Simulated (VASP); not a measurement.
# CsBr (Fm-3m) in VASP: notebook, part 2 of 3

VASP 6.6.1. The steps go on from the part before.

### 4 Single point, PBE

This run uses another cell than the first one, of 50.41 Å³/atom.

INCAR reads:

```
PREC     = Accurate       # precision mode
ENCUT    = 500            # plane-wave cutoff, eV
EDIFF    = 1E-6           # SCF threshold, eV
ISMEAR   = -1             # smearing method
SIGMA    = 0.05           # smearing width, eV
LREAL    = False          # projectors in reciprocal space
LASPH    = True           # aspherical terms in the spheres
NELM     = 120            # most SCF steps
ALGO     = Normal         # electronic algorithm
ISIF     = 2              # what is computed and relaxed
LWAVE    = False          # write WAVECAR
LCHARG   = False          # write CHGCAR
GGA      = PE             # functional
NBANDS   = 15             # bands
GGA_COMPAT= False
```

KPOINTS reads:

```
regular mesh
0
Gamma
  6 6 6
```

POSCAR reads:

```
CsBr
1.0
    0.0000000000      3.6940827394      3.6940827394
    3.6940827394      0.0000000000      3.6940827394
    3.6940827394      3.6940827394      0.0000000000
Cs Br
1 1
Direct
    0.0000000000      0.0000000000      0.0000000000
    0.5000000000      0.5000000000      0.5000000000
```

Potentials or basis: VASP PAW PBE potentials, release 64 (Cs_sv, Br).

The run is started by

```sh
> cat potpaw_PBE.64/Cs_sv/POTCAR potpaw_PBE.64/Br/POTCAR > POTCAR
> mpirun -np 1 vasp_std > vasp.out
```

OUTCAR:

```text
PREC = Accurate
   ENCUT = 500
   EDIFF = 1E-6
   ISMEAR = -1
   LREAL = False
   LASPH = True
   NELM = 120
   ISIF = 2
   GGA = PE

 ion  position               nearest neighbor table
   1  0.000  0.000  0.000-
   2  0.500  0.500  0.500-

  LATTYP: Found a face centered cubic cell.
 ALAT       =     7.3881654788

  Lattice vectors:

[... 460 lines left out ...]
     13       7.0885      0.00000
     14       7.5790      0.00000
     15       8.4578      0.00000

------------------------ aborting loop because EDIFF is reached ----------------------------------------

  FORCE on cell =-STRESS in cart. coord.  units (eV):
  Direction    XX          YY          ZZ          XY          YZ          ZX
  --------------------------------------------------------------------------------------
  -------------------------------------------------------------------------------------
  Total        0.0191212      0.0191212      0.0191212      0.0000000      0.0000000      0.0000000
  in kB        0.3038619      0.3038619      0.3038619      0.0000000      0.0000000      0.0000000
  external PRESSURE =       0.3038619 kB  Pullay stress =       0.0000000 kB

 VOLUME and BASIS-vectors are now :
 -----------------------------------------------------------------------------
  energy-cutoff  :      500.00
  volume of cell :      100.82
      direct lattice vectors                 reciprocal lattice vectors
     0.000000000  3.694082739  3.694082739    -0.135351597  0.135351597  0.135351597
     3.694082739  0.000000000  3.694082739     0.135351597 -0.135351597  0.135351597
     3.694082739  3.694082739  0.000000000     0.135351597  0.135351597 -0.135351597

 POSITION                                       TOTAL-FORCE (eV/Angst)
 -----------------------------------------------------------------------------------
      0.00000      0.00000      0.00000         0.000000      0.000000      0.000000
      3.69408      3.69408      3.69408         0.000000      0.000000     -0.000000
 -----------------------------------------------------------------------------------
    total drift:                                0.000000     -0.000000      0.000000

  FREE ENERGIE OF THE ION-ELECTRON SYSTEM (eV)
  ---------------------------------------------------
  free  energy   TOTEN  =        -6.1049201080 eV

  energy  without entropy=       -6.1049201079  energy(sigma->0) =       -6.10492011
```

OSZICAR:

```text
N       E                     dE             d eps       ncg     rms          rms(c)
DAV:   1     0.949089879240E+02    0.94909E+02   -0.61183E+03   480   0.844E+02
DAV:   2     0.253648460441E+01   -0.92373E+02   -0.83514E+02   745   0.148E+02
DAV:   3    -0.629450407555E+01   -0.88310E+01   -0.87976E+01   613   0.502E+01
DAV:   4    -0.639196833922E+01   -0.97464E-01   -0.97453E-01   564   0.635E+00
DAV:   5    -0.639263607867E+01   -0.66774E-03   -0.66771E-03   641   0.532E-01    0.193E+00
DAV:   6    -0.611344907583E+01    0.27919E+00   -0.32972E-01   578   0.254E+00    0.113E+00
DAV:   7    -0.608723548779E+01    0.26214E-01   -0.15721E-01   592   0.175E+00    0.658E-01
DAV:   8    -0.610283214183E+01   -0.15597E-01   -0.15783E-02   480   0.734E-01    0.117E-01
DAV:   9    -0.610449014409E+01   -0.16580E-02   -0.28024E-03   599   0.261E-01    0.905E-02
DAV:  10    -0.610489846985E+01   -0.40833E-03   -0.43453E-04   487   0.128E-01    0.274E-02
DAV:  11    -0.610491103287E+01   -0.12563E-04   -0.53473E-05   592   0.378E-02    0.654E-03
DAV:  12    -0.610491999357E+01   -0.89607E-05   -0.15332E-05   501   0.242E-02    0.277E-03
DAV:  13    -0.610492010800E+01   -0.11444E-06   -0.30516E-07   499   0.323E-03
   1 F= -.61049201E+01 E0= -.61049201E+01  d E =-.112554E-09
```

stdout:

```text
POSCAR found type information on POSCAR CsBr
 POSCAR found :  2 types and       2 ions
 scaLAPACK will be used
 LDA part: xc-table for (Slater+PW92), standard interpolation
 POSCAR, INCAR and KPOINTS ok, starting setup
 FFT: planning ... GRIDC
 FFT: planning ... GRID_SOFT
 FFT: planning ... GRID
 WAVECAR not read
 entering main loop
```

It took 23 s on 1 thread of AMD EPYC 7R13 (Zen 3), shared host; peak memory 0.21 GiB.

What came out:

```yaml
Free_energy: -6.1049 eV
Pressure: 0.0 GPa
Band_gap_on_the_k_mesh: 4.26 eV
```

Caveat: spin-orbit coupling is left out, which moves the levels of the heavy elements.

### 5 Single point, BLYP

This run uses another cell than the first one, of 54.02 Å³/atom.

INCAR reads:

```
SYSTEM = CsBr
AGGAC    = 1.0          
AGGAX    = 1.0          
ALDAC    = 0.0          
ALDAX    = 1.0          
ALGO     = Normal         ! electronic algorithm
EDIFF    = 1E-6           ! SCF threshold, eV
ENCUT    = 500            ! plane-wave cutoff, eV
GGA      = B5             ! functional
GGA_COMPAT= .FALSE.      
ISIF     = 2              ! what is computed and relaxed
ISMEAR   = -1             ! smearing method
LASPH    = .TRUE.         ! aspherical terms in the spheres
LCHARG   = .FALSE.        ! write CHGCAR
LREAL    = .FALSE.        ! projectors in reciprocal space
LWAVE    = .FALSE.        ! write WAVECAR
NBANDS   = 15             ! bands
NELM     = 120            ! most SCF steps
PREC     = Accurate       ! precision mode
SIGMA    = 0.05           ! smearing width, eV
```

KPOINTS reads:

```
k-points
0
G
  6 6 6
  0 0 0
```

POSCAR reads:

```
CsBr
1.0
    0.0000000000      3.7802201916      3.7802201916
    3.7802201916      0.0000000000      3.7802201916
    3.7802201916      3.7802201916      0.0000000000
Cs Br
1 1
Direct
    0.0000000000      0.0000000000      0.0000000000
    0.5000000000      0.5000000000      0.5000000000
```

Potentials or basis: VASP PAW PBE potentials, release 64 (Cs_sv, Br).

The run is started by

```sh
> cat potpaw_PBE.64/Cs_sv/POTCAR potpaw_PBE.64/Br/POTCAR > POTCAR
> mpirun -np 1 vasp_std > vasp.out
```

OUTCAR:

```text
SYSTEM = CsBr
   EDIFF = 1E-6
   ENCUT = 500
   GGA = B5
   ISIF = 2
   ISMEAR = -1
   LASPH = .TRUE.
   LREAL = .FALSE.
   NELM = 120
   PREC = Accurate

 ion  position               nearest neighbor table
   1  0.000  0.000  0.000-
   2  0.500  0.500  0.500-

  LATTYP: Found a face centered cubic cell.
 ALAT       =     7.5604403832

  Lattice vectors:

 A1 = (   0.0000000000,   3.7802201916,   3.7802201916)
 A2 = (   3.7802201916,   0.0000000000,   3.7802201916)
[... 461 lines left out ...]
------------------------ aborting loop because EDIFF is reached ----------------------------------------

  FORCE on cell =-STRESS in cart. coord.  units (eV):
  Direction    XX          YY          ZZ          XY          YZ          ZX
  --------------------------------------------------------------------------------------
  -------------------------------------------------------------------------------------
  Total        0.0204180      0.0204180      0.0204180      0.0000000      0.0000000     -0.0000000
  in kB        0.3027906      0.3027906      0.3027906      0.0000000      0.0000000     -0.0000000
  external PRESSURE =       0.3027906 kB  Pullay stress =       0.0000000 kB

 VOLUME and BASIS-vectors are now :
 -----------------------------------------------------------------------------
  energy-cutoff  :      500.00
  volume of cell :      108.04
      direct lattice vectors                 reciprocal lattice vectors
     0.000000000  3.780220192  3.780220192    -0.132267427  0.132267427  0.132267427
     3.780220192  0.000000000  3.780220192     0.132267427 -0.132267427  0.132267427
     3.780220192  3.780220192  0.000000000     0.132267427  0.132267427 -0.132267427

 POSITION                                       TOTAL-FORCE (eV/Angst)
 -----------------------------------------------------------------------------------
      0.00000      0.00000      0.00000        -0.000000      0.000000      0.000000
      3.78022      3.78022      3.78022         0.000000      0.000000     -0.000000
 -----------------------------------------------------------------------------------
    total drift:                                0.000000     -0.000000      0.000000

  FREE ENERGIE OF THE ION-ELECTRON SYSTEM (eV)
  ---------------------------------------------------
  free  energy   TOTEN  =        -5.6914402928 eV

  energy  without entropy=       -5.6914402928  energy(sigma->0) =       -5.69144029
```

OSZICAR:

```text
N       E                     dE             d eps       ncg     rms          rms(c)
DAV:   1     0.928409915264E+02    0.92841E+02   -0.58123E+03   480   0.837E+02
DAV:   2     0.281168539753E+01   -0.90029E+02   -0.83223E+02   711   0.149E+02
DAV:   3    -0.597874549883E+01   -0.87904E+01   -0.87596E+01   585   0.516E+01
DAV:   4    -0.607936809667E+01   -0.10062E+00   -0.10060E+00   599   0.659E+00
DAV:   5    -0.608012306047E+01   -0.75496E-03   -0.75495E-03   578   0.585E-01    0.205E+00
DAV:   6    -0.573570429045E+01    0.34442E+00   -0.40966E-01   564   0.270E+00    0.115E+00
DAV:   7    -0.568613668917E+01    0.49568E-01   -0.15478E-01   585   0.173E+00    0.634E-01
DAV:   8    -0.569078196296E+01   -0.46453E-02   -0.12398E-02   501   0.671E-01    0.112E-01
DAV:   9    -0.569135597980E+01   -0.57402E-03   -0.18374E-03   592   0.216E-01    0.905E-02
DAV:  10    -0.569143763248E+01   -0.81653E-04   -0.16990E-04   508   0.949E-02    0.175E-02
DAV:  11    -0.569143960554E+01   -0.19731E-05   -0.21580E-05   620   0.248E-02    0.454E-03
DAV:  12    -0.569144029278E+01   -0.68724E-06   -0.37028E-06   494   0.102E-02
   1 F= -.56914403E+01 E0= -.56914403E+01  d E =-.213395E-10
```

Run time: 39 s. Hardware: 1 thread of AMD EPYC 7R13 (Zen 3), shared host; peak memory 0.21 GiB.

Results:

| Property | Result |
| --- | --- |
| Free energy | -5.6914 eV |
| Pressure | 0.0 GPa |
| Band gap on the k mesh | 4.09 eV |

Caveat: the PAW data sets were made with another functional, which shifts forces and pressure a little; spin-orbit coupling is left out, which moves the levels of the heavy elements.

### 6 Single point, RPBE

This run uses another cell than the first one, of 55.73 Å³/atom.

INCAR reads:

```
  ALGO = Normal
  EDIFF = 1E-6
  ENCUT = 500
  GGA = RP
  GGA_COMPAT = False
  ISIF = 2
  ISMEAR = -1
  LASPH = True
  LCHARG = False
  LREAL = False
  LWAVE = False
  NBANDS = 15
  NELM = 120
  PREC = Accurate
  SIGMA = 0.05
```

KPOINTS reads:

```
k-points
0
Gamma
  6 6 6
```

POSCAR reads:

```
CsBr
1.0
    0.0000000000      3.8196396943      3.8196396943
    3.8196396943      0.0000000000      3.8196396943
    3.8196396943      3.8196396943      0.0000000000
Cs Br
1 1
Direct
    0.0000000000      0.0000000000      0.0000000000
    0.5000000000      0.5000000000      0.5000000000
```

Potentials or basis: VASP PAW PBE potentials, release 64 (Cs_sv, Br).

The run is started by

```sh
> cat potpaw_PBE.64/Cs_sv/POTCAR potpaw_PBE.64/Br/POTCAR > POTCAR
> mpirun -np 1 vasp_std > vasp.out
```

Run time: 24 s. Hardware: 1 thread of AMD EPYC 7R13 (Zen 3), shared host; peak memory 0.21 GiB.

It converged, with:

| Quantity | Value |
| --- | --- |
| Free energy | -5.8057 eV |
| Pressure | 0.0 GPa |
| Band gap on the k mesh | 4.30 eV |

Levels at points of the mesh, in eV from the valence-band top:
```tsv
k point	band 5	band 6	band 7	band 8	band 9	band 10	band 11	band 12
(0.00, 0.00, 0.00)	-6.50	0.00	0.00	0.00	4.30	6.52	6.52	6.52
(0.50, 0.00, 0.00)	-6.51	-0.52	-0.23	-0.23	6.53	6.76	7.86	7.86
(0.50, 0.50, 0.00)	-6.57	-0.16	-0.05	-0.05	5.34	6.42	7.90	8.23
```

Caveat: the PAW data sets were made with another functional, which shifts forces and pressure a little; spin-orbit coupling is left out, which moves the levels of the heavy elements. A k mesh can miss the band edges.

[end of part 2 of 3]
